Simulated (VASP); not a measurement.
# Fe (P6_3/mmc) in VASP: notebook, part 2 of 3

VASP 6.6.1. The steps go on from the part before.

## 3. Electric field gradients, PBE (equal xx and yy strain of -3 %)

INCAR

```
SYSTEM = Fe
PREC = Accurate ; ENCUT = 520
EDIFF = 1E-8 ; ISMEAR = -1
SIGMA = 0.08 ; LREAL = .FALSE.
LASPH = .TRUE. ; NELM = 120
ALGO = Normal ; ISIF = 2
LWAVE = .FALSE. ; LCHARG = .FALSE.
GGA = PE ; LEFG = .TRUE.
NBANDS = 15 ; GGA_COMPAT = .FALSE.
```

KPOINTS

```
Automatic mesh
0
G
  17 17 10
  0 0 0
```

POSCAR

```
Fe
1.0
    2.3611328578      0.0000000000      0.0000000000
   -1.1805664289      2.0448010365      0.0000000000
    0.0000000000      0.0000000000      3.8419344700
Fe
2
Direct
    0.3333333333      0.6666666667      0.2500000000
    0.6666666667      0.3333333333      0.7500000000
```

Potentials or basis: VASP PAW PBE potentials, release 64 (Fe).

Run with:

```sh
$ cat potpaw_PBE.64/Fe/POTCAR > POTCAR
$ mpirun -np 1 vasp_std > vasp.out
```

OUTCAR:

```text
SYSTEM = Fe
   PREC = Accurate
   ENCUT = 520
   EDIFF = 1E-8
   ISMEAR = -1
   LREAL = .FALSE.
   LASPH = .TRUE.
   NELM = 120
   ISIF = 2
   GGA = PE

 ion  position               nearest neighbor table
   1  0.333  0.667  0.250-   2 2.36   2 2.36   2 2.36   2 2.36   2 2.36   2 2.36
   2  0.667  0.333  0.750-   1 2.36   1 2.36   1 2.36   1 2.36   1 2.36   1 2.36

  LATTYP: Found a hexagonal cell.
 ALAT       =     2.3611328578
 C/A-ratio  =     1.6271572594

  Lattice vectors:

 A1 = (   2.3611328578,   0.0000000000,   0.0000000000)
 A2 = (  -1.1805664289,   2.0448010365,   0.0000000000)
 A3 = (   0.0000000000,   0.0000000000,   3.8419344700)

Analysis of symmetry for initial positions (statically):
=====================================================================
 Subroutine PRICEL returns:
 Original cell was already a primitive cell.

 Routine SETGRP: Setting up the symmetry group for a
 hexagonal supercell.

 Subroutine GETGRP returns: Found 24 space group operations
 (whereof 12 operations were pure point group operations)
 out of a pool of 24 trial point group operations.

The static configuration has the point symmetry D_3d.
 The point group associated with its full space group is D_6h.

Analysis of symmetry for dynamics (positions and initial velocities):
=====================================================================
 Subroutine PRICEL returns:
 Original cell was already a primitive cell.

 Routine SETGRP: Setting up the symmetry group for a
 hexagonal supercell.

 Subroutine GETGRP returns: Found 24 space group operations
 (whereof 12 operations were pure point group operations)
 out of a pool of 24 trial point group operations.

The dynamic configuration has the point symmetry D_3d.
 The point group associated with its full space group is D_6h.

 Subroutine INISYM returns: Found 24 space group operations
 (whereof 12 operations are pure point group operations),
 and found     1 'primitive' translations

----------------------------------------------------------------------------------------

                                     Primitive cell

  volume of cell :      18.5490

  direct lattice vectors                    reciprocal lattice vectors
     2.361132858  0.000000000  0.000000000     0.423525511  0.244522568  0.000000000
    -1.180566429  2.044801037  0.000000000     0.000000000  0.489045136  0.000000000
     0.000000000  0.000000000  3.841934470     0.000000000  0.000000000  0.260285543

  length of vectors
     2.361132858  2.361132858  3.841934470     0.489045136  0.489045136  0.260285543

  position of ions in fractional coordinates (direct lattice)
     0.333333333  0.666666667  0.250000000
     0.666666667  0.333333333  0.750000000

  ion indices of the primitive-cell ions
   primitive index   ion index
                 1           1
                 2           2

----------------------------------------------------------------------------------------
[... 87 lines left out ...]
   IALGO  =     38    algorithm
   IMIX   =      4    mixing-type and parameters
     AMIX     =   0.40;   BMIX     =  1.00
     AMIX_MAG =   1.60;   BMIX_MAG =  1.00
  volume/ion in A,a.u.               =       9.27        62.59
  Fermi-wavevector in a.u.,A,eV,Ry     =   1.558384  2.944918 33.042554  2.428559
  Thomas-Fermi vector in A             =   2.661896
   LORBIT       =      0    0 simple, 1 ext, 2 COOP (PROOUT), +10 PAW based schemes
   GGA     = PE    functional components
   LHFCALC =     F    Hartree Fock is set to
   AEXX    =    0.0000 exact exchange contribution
   IVDW    =     0    specifies the selected vdW correction
   LEPSILON=     F    determine dielectric tensor
   LRPA    =     F    only Hartree local field effects (RPA)
 non-spin polarized calculation
  energy-cutoff  :      520.00
  volume of cell :       18.55
 maximum number of plane-waves:       525
 NGX is ok and might be reduce to    18
   NGX =  9   NGY =  9   NGZ = 15

 number of electron      15.9999977 magnetization

 Free energy of the ion-electron system (eV)
  ---------------------------------------------------
  ext. energy  EPLUGINS =         0.00000000
  ---------------------------------------------------
  free energy    TOTEN  =       -16.14455477 eV

  energy without entropy =      -16.09449923  energy(sigma->0) =      -16.11952700

 E-fermi :   8.0328     XC(G=0): -14.3521

 val. band max:        8.0274705694   @ k =   0.2941   0.0588   0.0000
 cond. band min:       8.0389978015   @ k =   0.2941  -0.0000   0.2000
 fundamental gap:      0.0115272321
 Fermi energy:         8.0327605423

 k-point     1 :       0.0000    0.0000    0.0000
  band No.  band energies     occupation
      1      -1.4361      2.00000
      2       2.5076      2.00000
      3       6.0766      2.00000
      4       6.1561      2.00000
      5       6.1561      2.00000
      6       6.6434      2.00000
      7       6.6434      2.00000
      8       7.2241      1.99992
      9       7.2241      1.99992
     10       8.2256      0.16466
     11       8.8459      0.00008
     12       8.8459      0.00008
     13      17.3834      0.00000
     14      31.0903      0.00000
[... 401 lines left out ...]
      2       3.9993      2.00000
      3       4.1981      2.00000
      4       4.4670      2.00000
      5       5.9273      2.00000
      6       6.2091      2.00000
      7       6.8076      2.00000
      8       7.3456      1.99963
      9       8.2314      0.15415
     10       8.8321      0.00009
     11       9.0140      0.00001
     12      15.8026      0.00000
     13      17.8161      0.00000
     14      22.7925      0.00000
     15      23.7304      0.00000

 [... further k-points ...]

------------------------ aborting loop because EDIFF is reached ----------------------------------------

  FORCE on cell =-STRESS in cart. coord.  units (eV):
  Direction    XX          YY          ZZ          XY          YZ          ZX
  --------------------------------------------------------------------------------------
  -------------------------------------------------------------------------------------
  Total        4.4794131      4.4794131      2.6667078      0.0000000     -0.0000000      0.0000000
  in kB      386.9102733    386.9102733    230.3374603      0.0000000     -0.0000000      0.0000000
  external PRESSURE =     334.7193356 kB  Pullay stress =       0.0000000 kB

 VOLUME and BASIS-vectors are now :
 -----------------------------------------------------------------------------
  energy-cutoff  :      520.00
  volume of cell :       18.55
      direct lattice vectors                 reciprocal lattice vectors
     2.361132858  0.000000000  0.000000000     0.423525511  0.244522568  0.000000000
    -1.180566429  2.044801037  0.000000000     0.000000000  0.489045136  0.000000000
     0.000000000  0.000000000  3.841934470     0.000000000  0.000000000  0.260285543

 POSITION                                       TOTAL-FORCE (eV/Angst)
 -----------------------------------------------------------------------------------
     -0.00000      1.36320      0.96048         0.000000     -0.000000      0.000000
      1.18057      0.68160      2.88145        -0.000000      0.000000      0.000000
 -----------------------------------------------------------------------------------
    total drift:                                0.000000     -0.000000     -0.000000

  FREE ENERGIE OF THE ION-ELECTRON SYSTEM (eV)
  ---------------------------------------------------
  free  energy   TOTEN  =       -16.1445547724 eV

  energy  without entropy=      -16.0944992304  energy(sigma->0) =      -16.11952700

 Electric field gradients (V/A^2)
---------------------------------------------------------------------
 ion       V_xx      V_yy      V_zz      V_xy      V_xz      V_yz
---------------------------------------------------------------------
   1       0.169     0.171    -0.340     0.001     0.000    -0.000
   2       0.169     0.171    -0.340     0.001    -0.000     0.000
---------------------------------------------------------------------

 Electric field gradients after diagonalization (V/A^2)
 (convention: |V_zz| > |V_xx| > |V_yy|)
----------------------------------------------------------------------
 ion       V_xx      V_yy      V_zz     asymmetry (V_yy - V_xx)/ V_zz
----------------------------------------------------------------------
   1       0.171     0.169    -0.340       0.008
   2       0.171     0.169    -0.340       0.008
----------------------------------------------------------------------

           NMR quadrupolar parameters

 Cq : quadrupolar parameter    Cq=e*Q*V_zz/h
 eta: asymmetry parameters     (V_yy - V_xx)/ V_zz
 Q  : nuclear electric quadrupole moment in mb (millibarn)
----------------------------------------------------------------------
 ion       Cq(MHz)       eta       Q (mb)
----------------------------------------------------------------------
   1      -0.001       0.008       1.000
   2      -0.001       0.008       1.000
----------------------------------------------------------------------
```

OSZICAR:

```text
N       E                     dE             d eps       ncg     rms          rms(c)
DAV:   1     0.749296979104E+02    0.74930E+02   -0.72367E+03  6180   0.146E+03
DAV:   2    -0.171784160921E+02   -0.92108E+02   -0.82222E+02  5947   0.246E+02
DAV:   3    -0.191094005537E+02   -0.19310E+01   -0.18593E+01  7200   0.509E+01
DAV:   4    -0.191211726354E+02   -0.11772E-01   -0.11770E-01  7130   0.342E+00
DAV:   5    -0.191213231831E+02   -0.15055E-03   -0.15055E-03  7368   0.385E-01    0.191E+01
DAV:   6    -0.163107065593E+02    0.28106E+01   -0.99906E+00  6640   0.696E+01    0.156E+00
DAV:   7    -0.161869206802E+02    0.12379E+00   -0.51258E-01  7354   0.140E+01    0.128E+00
DAV:   8    -0.161540886054E+02    0.32832E-01   -0.39961E-03  9145   0.918E-01    0.556E-01
DAV:   9    -0.161445980688E+02    0.94905E-02   -0.17911E-03  8840   0.491E-01    0.737E-02
DAV:  10    -0.161445566144E+02    0.41454E-04   -0.11561E-04  7732   0.181E-01    0.285E-02
DAV:  11    -0.161445526683E+02    0.39461E-05   -0.60091E-06  7884   0.551E-02    0.549E-03
DAV:  12    -0.161445540638E+02   -0.13954E-05   -0.30529E-07  6668   0.655E-03    0.233E-03
DAV:  13    -0.161445545979E+02   -0.53415E-06   -0.42053E-09  4943   0.125E-03    0.326E-04
DAV:  14    -0.161445547774E+02   -0.17954E-06   -0.20526E-09  3782   0.481E-04    0.544E-05
DAV:  15    -0.161445547724E+02    0.50638E-08   -0.25313E-10  3572   0.192E-04
   1 F= -.16144555E+02 E0= -.16119527E+02  d E =-.500555E-01
```

It took 47 s on 1 thread of Intel Xeon 6975P-C, shared host; peak memory 0.16 GiB.

Results:

```yaml
Free_energy: -16.1446 eV
Pressure: 33.5 GPa
Band_gap_on_the_k_mesh: zero (band 8 reaches 9.09 eV, above the bottom of band 9 at 6.98 eV)
```

Levels at points of the mesh, in eV from the Fermi level:
```
           k point  band 4  band 5  band 6  band 7  band 8  band 9  band 10  band 11  band 12  band 13
(0.00, 0.00, 0.00)   -1.88   -1.88   -1.39   -1.39   -0.81   -0.81     0.19     0.81     0.81     9.35
(0.00, 0.00, 0.50)   -2.49   -1.96   -1.96   -1.96   -1.96    0.36     0.36     0.36     0.36    17.62
```

Electric field gradients, principal values (V/Å²):
```csv
atom,least,middle,greatest (by size)
1 Fe,0.169,0.171,-0.340
2 Fe,0.169,0.171,-0.340
```

Caveat: the cell differs from its parent crystal (equal xx and yy strain of -3 %); without QUAD_EFG the Cq values of the log hold for a quadrupole moment of 1 mb, not for the nuclei; the run has no spin polarisation. Spin polarisation is off, so any magnetic state and its effect on volume and gap are missing.

## 4. Electric field gradients, PBE (equal xx and yy strain of -1 %)

INCAR

```
PREC     = Accurate       # precision mode
ENCUT    = 520            # plane-wave cutoff, eV
EDIFF    = 1E-8           # SCF threshold, eV
ISMEAR   = -1             # smearing method
SIGMA    = 0.08           # smearing width, eV
LREAL    = F              # projectors in reciprocal space
LASPH    = T              # aspherical terms in the spheres
NELM     = 120            # most SCF steps
ALGO     = Normal         # electronic algorithm
ISIF     = 2              # what is computed and relaxed
LWAVE    = F              # write WAVECAR
LCHARG   = F              # write CHGCAR
GGA      = PE             # functional
LEFG     = T            
NBANDS   = 15             # bands
GGA_COMPAT= F
```

KPOINTS

```
Automatic mesh
0
Gamma
  17 17 10
```

POSCAR

```
Fe
1.0
    2.4098160095      0.0000000000      0.0000000000
   -1.2049080047      2.0869618826      0.0000000000
    0.0000000000      0.0000000000      3.8419344700
Fe
2
Direct
    0.3333333333      0.6666666667      0.2500000000
    0.6666666667      0.3333333333      0.7500000000
```

Potentials or basis: VASP PAW PBE potentials, release 64 (Fe).

Run with:

```sh
$ cat potpaw_PBE.64/Fe/POTCAR > POTCAR
$ mpirun -np 1 vasp_std > vasp.out
```

OUTCAR:

```text
PREC = Accurate
   ENCUT = 520
   EDIFF = 1E-8
   ISMEAR = -1
   LREAL = F
   LASPH = T
   NELM = 120
   ISIF = 2
   GGA = PE

 ion  position               nearest neighbor table
   1  0.333  0.667  0.250-   2 2.37   2 2.37   2 2.37   2 2.37   2 2.37   2 2.37
   2  0.667  0.333  0.750-   1 2.37   1 2.37   1 2.37   1 2.37   1 2.37   1 2.37

  LATTYP: Found a hexagonal cell.
 ALAT       =     2.4098160095
 C/A-ratio  =     1.5942853956

  Lattice vectors:

[... 646 lines left out ...]

  FREE ENERGIE OF THE ION-ELECTRON SYSTEM (eV)
  ---------------------------------------------------
  free  energy   TOTEN  =       -16.2799996185 eV

  energy  without entropy=      -16.2276521870  energy(sigma->0) =      -16.25382590

 Electric field gradients (V/A^2)
---------------------------------------------------------------------
 ion       V_xx      V_yy      V_zz      V_xy      V_xz      V_yz
---------------------------------------------------------------------
   1       2.763     2.764    -5.527     0.001     0.000    -0.000
   2       2.763     2.764    -5.527     0.001    -0.000     0.000
---------------------------------------------------------------------

 Electric field gradients after diagonalization (V/A^2)
 (convention: |V_zz| > |V_xx| > |V_yy|)
----------------------------------------------------------------------
 ion       V_xx      V_yy      V_zz     asymmetry (V_yy - V_xx)/ V_zz
----------------------------------------------------------------------
   1       2.764     2.762    -5.527       0.000
   2       2.764     2.762    -5.527       0.000
----------------------------------------------------------------------

           NMR quadrupolar parameters

 Cq : quadrupolar parameter    Cq=e*Q*V_zz/h
 eta: asymmetry parameters     (V_yy - V_xx)/ V_zz
 Q  : nuclear electric quadrupole moment in mb (millibarn)
----------------------------------------------------------------------
 ion       Cq(MHz)       eta       Q (mb)
----------------------------------------------------------------------
   1      -0.013       0.000       1.000
   2      -0.013       0.000       1.000
----------------------------------------------------------------------
```

OSZICAR:

```text
N       E                     dE             d eps       ncg     rms          rms(c)
DAV:   1     0.747672124579E+02    0.74767E+02   -0.72816E+03  6092   0.146E+03
DAV:   2    -0.173223716280E+02   -0.92090E+02   -0.82311E+02  5940   0.244E+02
DAV:   3    -0.193469556893E+02   -0.20246E+01   -0.19398E+01  7158   0.519E+01
DAV:   4    -0.193592955648E+02   -0.12340E-01   -0.12338E-01  7004   0.347E+00
DAV:   5    -0.193594532017E+02   -0.15764E-03   -0.15764E-03  7368   0.388E-01    0.182E+01
DAV:   6    -0.164683544269E+02    0.28911E+01   -0.11112E+01  6682   0.725E+01    0.198E+00
DAV:   7    -0.163204486999E+02    0.14791E+00   -0.66928E-01  7151   0.162E+01    0.113E+00
DAV:   8    -0.162909428774E+02    0.29506E-01   -0.45231E-03  9062   0.103E+00    0.526E-01
DAV:   9    -0.162800312897E+02    0.10912E-01   -0.19484E-03  8969   0.514E-01    0.726E-02
DAV:  10    -0.162800065150E+02    0.24775E-04   -0.13730E-04  7677   0.209E-01    0.325E-02
DAV:  11    -0.162799978725E+02    0.86425E-05   -0.88198E-06  7944   0.668E-02    0.438E-03
DAV:  12    -0.162799990132E+02   -0.11406E-05   -0.48165E-07  6633   0.814E-03    0.204E-03
DAV:  13    -0.162799995228E+02   -0.50958E-06   -0.53157E-09  5491   0.111E-03    0.174E-04
DAV:  14    -0.162799996238E+02   -0.10103E-06   -0.16849E-09  3733   0.381E-04    0.458E-05
DAV:  15    -0.162799996185E+02    0.52546E-08   -0.21101E-10  3488   0.175E-04
   1 F= -.16280000E+02 E0= -.16253826E+02  d E =-.523474E-01
```

Wall time 58 s (1 thread of Intel Xeon 6975P-C, shared host); peak memory 0.17 GiB.

Results:

- Free energy: -16.2800 eV
- Pressure: 17.1 GPa
- Band gap on the k mesh: zero (band 8 reaches 8.46 eV, above the bottom of band 9 at 6.46 eV)

Electric field gradients, principal values (V/Å²):
```csv
atom,least,middle,greatest (by size)
1 Fe,2.762,2.764,-5.527
2 Fe,2.762,2.764,-5.527
```

Caveat: the cell differs from its parent crystal (equal xx and yy strain of -1 %); without QUAD_EFG the Cq values of the log hold for a quadrupole moment of 1 mb, not for the nuclei; the run has no spin polarisation. Spin polarisation is off, so any magnetic state and its effect on volume and gap are missing.

(Continued in part 3 of 3.)
